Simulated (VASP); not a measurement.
# KCl (Fm-3m) in VASP: a series of runs

KCl is run at these levels: HSE06; tasks: single point, relaxation of cell and atoms.

Program: VASP 6.6.1. These are calculated values, not measurements. Logs are shortened: lines on timing, memory, paths and dates and some standing lists are left out, and cuts for length are marked.

## Step 1: The cell of the first run

Symmetry: Fm-3m, No. 225, cubic system. Conventional cell: a = 6.290 Å, b = 6.290 Å, c = 6.290 Å, α = 90.00°, β = 90.00°, γ = 90.00°. Within 4.1 Å of K (site symmetry m-3m) lie 6 Cl at 3.14 Å. Cl (site symmetry m-3m) has 6 K at 3.14 Å within 4.1 Å.

## Step 2: Single point, HSE06

POSCAR

```
KCl
1.0
    0.0000000000      3.1448753854      3.1448753854
    3.1448753854      0.0000000000      3.1448753854
    3.1448753854      3.1448753854      0.0000000000
K Cl
1 1
Direct
    0.0000000000      0.0000000000      0.0000000000
    0.5000000000      0.5000000000      0.5000000000
```

INCAR.step1

```
ALGO = Normal ; EDIFF = 1E-5
ENCUT = 520 ; GGA = PE
ISIF = 2 ; ISMEAR = 0
LASPH = True ; LCHARG = False
LREAL = False ; LWAVE = True
NBANDS = 15 ; NELM = 100
PREC = Accurate ; SIGMA = 0.01
```

INCAR.step2

```
ALGO = Normal ; EDIFF = 1E-6
ENCUT = 520 ; GGA = PE
HFSCREEN = 0.2079 ; ISIF = 2
ISMEAR = 0 ; ISTART = 1
LASPH = True ; LCHARG = False
LHFCALC = True ; LREAL = False
LWAVE = False ; NBANDS = 15
NELM = 100 ; PREC = Accurate
PRECFOCK = Normal ; SIGMA = 0.01
```

KPOINTS

```
k-points
0
Gamma
  6 6 6
```

Potentials or basis: VASP PAW PBE potentials, release 64 (K_sv, Cl).

Started as:

```
$ cat potpaw_PBE.64/K_sv/POTCAR potpaw_PBE.64/Cl/POTCAR > POTCAR
$ cp INCAR.step1 INCAR
$ mpirun -np 1 vasp_std > vasp.out
$ cp INCAR.step2 INCAR
$ mpirun -np 1 vasp_std > vasp.out
```

OUTCAR:

```text
EDIFF = 1E-6
   ENCUT = 520
   GGA = PE
   HFSCREEN = 0.2079
   ISIF = 2
   ISMEAR = 0
   ISTART = 1
   LASPH = True
   LHFCALC = True
   LREAL = False
   NELM = 100
   PREC = Accurate
   PRECFOCK = Normal

 ion  position               nearest neighbor table
   1  0.000  0.000  0.000-   2 3.14   2 3.14   2 3.14   2 3.14   2 3.14   2 3.14
   2  0.500  0.500  0.500-   1 3.14   1 3.14   1 3.14   1 3.14   1 3.14   1 3.14

  LATTYP: Found a face centered cubic cell.
 ALAT       =     6.2897507708

  Lattice vectors:

 A1 = (   0.0000000000,   3.1448753854,   3.1448753854)
 A2 = (   3.1448753854,   0.0000000000,   3.1448753854)
 A3 = (   3.1448753854,   3.1448753854,   0.0000000000)

Analysis of symmetry for initial positions (statically):
=====================================================================
 Subroutine PRICEL returns:
 Original cell was already a primitive cell.

 Routine SETGRP: Setting up the symmetry group for a
 face centered cubic supercell.

 Subroutine GETGRP returns: Found 48 space group operations
 (whereof 48 operations were pure point group operations)
 out of a pool of 48 trial point group operations.

The static configuration has the point symmetry O_h .

Analysis of symmetry for dynamics (positions and initial velocities):
=====================================================================
 Subroutine PRICEL returns:
 Original cell was already a primitive cell.

 Routine SETGRP: Setting up the symmetry group for a
 face centered cubic supercell.

 Subroutine GETGRP returns: Found 48 space group operations
 (whereof 48 operations were pure point group operations)
 out of a pool of 48 trial point group operations.

The dynamic configuration has the point symmetry O_h .

 Subroutine INISYM returns: Found 48 space group operations
 (whereof 48 operations are pure point group operations),
 and found     1 'primitive' translations

----------------------------------------------------------------------------------------

                                     Primitive cell

  volume of cell :      62.2072

  direct lattice vectors                    reciprocal lattice vectors
     0.000000000  3.144875385  3.144875385    -0.158988812  0.158988812  0.158988812
     3.144875385  0.000000000  3.144875385     0.158988812 -0.158988812  0.158988812
     3.144875385  3.144875385  0.000000000     0.158988812  0.158988812 -0.158988812

  length of vectors
     4.447525422  4.447525422  4.447525422     0.275376699  0.275376699  0.275376699

  position of ions in fractional coordinates (direct lattice)
[... 91 lines left out ...]
  volume/ion in A,a.u.               =      31.10       209.90
  Fermi-wavevector in a.u.,A,eV,Ry     =   1.041121  1.967434 14.747815  1.083934
  Thomas-Fermi vector in A             =   2.175728
   LORBIT       =      0    0 simple, 1 ext, 2 COOP (PROOUT), +10 PAW based schemes
   GGA     = PE    functional components
   LHFCALC =     T    Hartree Fock is set to
   PRECFOCK=normal    Normal, Fast or Accurate (Low or Medium for compatibility)
   ENCUT4O =  -1.0   cutoff for four orbital integrals eV
   NKREDX  =     1    reduce k-point grid by
   NKREDY  =     1    reduce k-point grid by
   NKREDZ  =     1    reduce k-point grid by
   AEXX    =    0.2500 exact exchange contribution
   HFSCREEN=    0.2079 screening length (either q_TF or 0.3 A-1)
   HFSCREENC=   0.2079 screening length for correlation (either q_TF or 0.3 A-1)
   ENCUTFOCK=  -1.0 apply spherical cutoff to Coloumb kernel
   IVDW    =     0    specifies the selected vdW correction
   LEPSILON=     F    determine dielectric tensor
   LRPA    =     F    only Hartree local field effects (RPA)
 non-spin polarized calculation
 Gauss-broadening in eV      SIGMA  =   0.01
  energy-cutoff  :      520.00
  volume of cell :       62.21
 maximum number of plane-waves:      1694
 NGX is ok and might be reduce to    36

 number of electron      16.0000001 magnetization

 Free energy of the ion-electron system (eV)
  ---------------------------------------------------
  ext. energy  EPLUGINS =         0.00000000
  ---------------------------------------------------
  free energy    TOTEN  =        -7.86513065 eV

  energy without entropy =       -7.86513065  energy(sigma->0) =       -7.86513065

 E-fermi :  -2.6734     XC(G=0):  -6.3141

 val. band max:       -2.8252671051   @ k =   0.0000   0.0000   0.0000
 cond. band min:       3.6760385913   @ k =   0.0000   0.0000   0.0000
 fundamental gap:      6.5013056964
 Fermi energy:        -2.6733713691

 k-point     1 :       0.0000    0.0000    0.0000
  band No.  band energies     occupation
      1     -32.0824      2.00000
      2     -16.0903      2.00000
      3     -14.1909      2.00000
      4     -14.1909      2.00000
      5     -14.1909      2.00000
      6      -2.8253      2.00000
      7      -2.8253      2.00000
      8      -2.8253      2.00000
      9       3.6760      0.00000
     10       7.0906      0.00000
     11       7.0906      0.00000
     12       7.0906      0.00000
     13       8.0989      0.00000
     14       8.0989      0.00000
[... 257 lines left out ...]
      2     -16.0440      2.00000
      3     -14.3155      2.00000
      4     -14.2709      2.00000
      5     -14.1423      2.00000
      6      -3.4332      2.00000
      7      -3.2692      2.00000
      8      -3.2061      2.00000
      9       5.8227      0.00000
     10       7.5573      0.00000
     11       7.7695      0.00000
     12       9.0700      0.00000
     13       9.9320      0.00000
     14      10.8413      0.00000
     15      11.2845      0.00000

------------------------ aborting loop because EDIFF is reached ----------------------------------------

  FORCE on cell =-STRESS in cart. coord.  units (eV):
  Direction    XX          YY          ZZ          XY          YZ          ZX
  --------------------------------------------------------------------------------------
  -------------------------------------------------------------------------------------
  Total        0.1992345      0.1992345      0.1992345      0.0000000      0.0000000      0.0000000
  in kB        5.1313862      5.1313862      5.1313862      0.0000000      0.0000000      0.0000000
  external PRESSURE =       5.1313862 kB  Pullay stress =       0.0000000 kB

 VOLUME and BASIS-vectors are now :
 -----------------------------------------------------------------------------
  energy-cutoff  :      520.00
  volume of cell :       62.21
      direct lattice vectors                 reciprocal lattice vectors
     0.000000000  3.144875385  3.144875385    -0.158988812  0.158988812  0.158988812
     3.144875385  0.000000000  3.144875385     0.158988812 -0.158988812  0.158988812
     3.144875385  3.144875385  0.000000000     0.158988812  0.158988812 -0.158988812

 POSITION                                       TOTAL-FORCE (eV/Angst)
 -----------------------------------------------------------------------------------
      0.00000      0.00000      0.00000         0.000000      0.000000      0.000000
      3.14488      3.14488      3.14488         0.000000      0.000000      0.000000
 -----------------------------------------------------------------------------------
    total drift:                               -0.000000     -0.000000     -0.000000

  FREE ENERGIE OF THE ION-ELECTRON SYSTEM (eV)
  ---------------------------------------------------
  free  energy   TOTEN  =        -7.8651306504 eV

  energy  without entropy=       -7.8651306504  energy(sigma->0) =       -7.86513065
```

OUTCAR.step1:

```text
EDIFF = 1E-5
   ENCUT = 520
   GGA = PE
   ISIF = 2
   ISMEAR = 0
[... 499 lines left out ...]
 -----------------------------------------------------------------------------------
      0.00000      0.00000      0.00000        -0.000000     -0.000000     -0.000000
      3.14488      3.14488      3.14488         0.000000      0.000000      0.000000
 -----------------------------------------------------------------------------------
    total drift:                                0.000000      0.000000      0.000000

  FREE ENERGIE OF THE ION-ELECTRON SYSTEM (eV)
  ---------------------------------------------------
  free  energy   TOTEN  =        -6.8033776937 eV

  energy  without entropy=       -6.8033776937  energy(sigma->0) =       -6.80337769
```

OSZICAR.step1:

```text
N       E                     dE             d eps       ncg     rms          rms(c)
DAV:   1     0.101540299285E+03    0.10154E+03   -0.70100E+03   480   0.950E+02
DAV:   2    -0.927946491377E+00   -0.10247E+03   -0.95177E+02   615   0.236E+02
DAV:   3    -0.687057220877E+01   -0.59426E+01   -0.59089E+01   669   0.515E+01
DAV:   4    -0.709282819168E+01   -0.22226E+00   -0.22218E+00   759   0.870E+00
DAV:   5    -0.709433229507E+01   -0.15041E-02   -0.15041E-02   669   0.800E-01    0.333E+00
DAV:   6    -0.680469681854E+01    0.28964E+00   -0.41942E-01   599   0.327E+00    0.273E+00
DAV:   7    -0.678992402005E+01    0.14773E-01   -0.10352E-01   648   0.182E+00    0.157E+00
DAV:   8    -0.680206189148E+01   -0.12138E-01   -0.15895E-02   650   0.947E-01    0.180E-01
DAV:   9    -0.680279055927E+01   -0.72867E-03   -0.91707E-04   606   0.189E-01    0.962E-02
DAV:  10    -0.680337316022E+01   -0.58260E-03   -0.60954E-04   529   0.155E-01    0.200E-02
DAV:  11    -0.680337769369E+01   -0.45335E-05   -0.21701E-05   657   0.269E-02
   1 F= -.68033777E+01 E0= -.68033777E+01  d E =-.394963E-30
```

Wall time 45 min (1 thread of Intel Xeon Platinum 8259CL at 2.50GHz (Skylake/Cascade Lake), shared host); peak memory 0.34 GiB.

What came out:

```yaml
Free_energy: -7.8651 eV
Pressure: 0.5 GPa
Band_gap_on_the_k_mesh: 6.50 eV
```

Caveat: the PAW data sets were made with another functional, which shifts forces and pressure a little.

## Step 3: Relaxation of cell and atoms, HSE06

POSCAR is that of step 2.

INCAR.step1

```
PREC = Accurate
ENCUT = 600
EDIFF = 1E-5
ISMEAR = -1
SIGMA = 0.02
LREAL = F
LASPH = T
NELM = 60
ALGO = Normal
LWAVE = T
LCHARG = F
GGA = PE
NBANDS = 15
```

INCAR.step2

```
PREC = Accurate
ENCUT = 600
EDIFF = 1E-6
ISMEAR = -1
SIGMA = 0.02
LREAL = F
LASPH = T
NELM = 60
ALGO = Normal
ISIF = 3
LWAVE = F
LCHARG = F
GGA = PE
LHFCALC = T
HFSCREEN = 0.2079
PRECFOCK = Normal
IBRION = 2
NSW = 80
EDIFFG = -0.005
ISTART = 1
```

KPOINTS

```
regular mesh
0
Gamma
  4 4 4
```

Potentials or basis: VASP PAW PBE potentials, release 64 (K_sv, Cl).

Started as:

```
$ cat potpaw_PBE.64/K_sv/POTCAR potpaw_PBE.64/Cl/POTCAR > POTCAR
$ cp INCAR.step1 INCAR
$ mpirun -np 1 vasp_std > vasp.out
$ cp INCAR.step2 INCAR
$ mpirun -np 1 vasp_std > vasp.out
```

Wall time 13 min (1 thread of Intel Xeon 6975P-C (Granite Rapids), shared host); peak memory 0.32 GiB.

Results (log left out):

| Quantity | Value |
| --- | --- |
| Free energy | -7.8685 eV |
| Relaxed volume | 32.03 Å³/atom |
| Relaxed cell | a = 4.491 Å, b = 4.491 Å, c = 4.491 Å, α = 60.00°, β = 60.00°, γ = 60.00° |
| Space group after relaxing (to 0.1 Å) | Fm-3m (No. 225) |
| Energy gained by relaxing | 1.5 meV/atom |
| Ionic steps | 4 |
| Pressure after relaxing | 0.0 GPa |
| Band gap on the k mesh | 6.40 eV |

The path:
| step | energy change (eV) | largest force (eV/Å) | pressure (GPa) | volume (Å³) |
| --- | --- | --- | --- | --- |
| 1 | 0.0000 | 0.0000 | 0.55 | 62.21 |
| 2 | -0.0024 | 0.0000 | 0.25 | 63.18 |
| 3 | -0.0031 | 0.0000 | -0.05 | 64.23 |
| 4 | -0.0031 | 0.0000 | 0.00 | 64.07 |

Final structure:
```yaml
crystal:
  lattice:
    - [0.00000, 3.17590, 3.17590]
    - [3.17590, 0.00000, 3.17590]
    - [3.17590, 3.17590, 0.00000]
  atoms:
    - { symbol: K, position: [0.00000, 0.00000, 0.00000] }
    - { symbol: Cl, position: [0.50000, 0.50000, 0.50000] }
```

Levels at points of the mesh, in eV from the valence-band top:
```tsv
k point	band 5	band 6	band 7	band 8	band 9	band 10	band 11	band 12
(0.00, 0.00, 0.00)	-11.44	0.00	0.00	0.00	6.40	9.89	9.89	9.89
(0.50, 0.00, 0.00)	-11.23	-1.05	-0.31	-0.31	8.81	9.97	12.21	12.21
(0.50, 0.50, 0.00)	-11.49	-0.68	-0.23	-0.23	7.91	9.68	11.32	11.96
```

Caveat: the k points lie up to 0.43 Å⁻¹ apart in the final cell; the PAW data sets were made with another functional, which shifts forces and pressure a little.
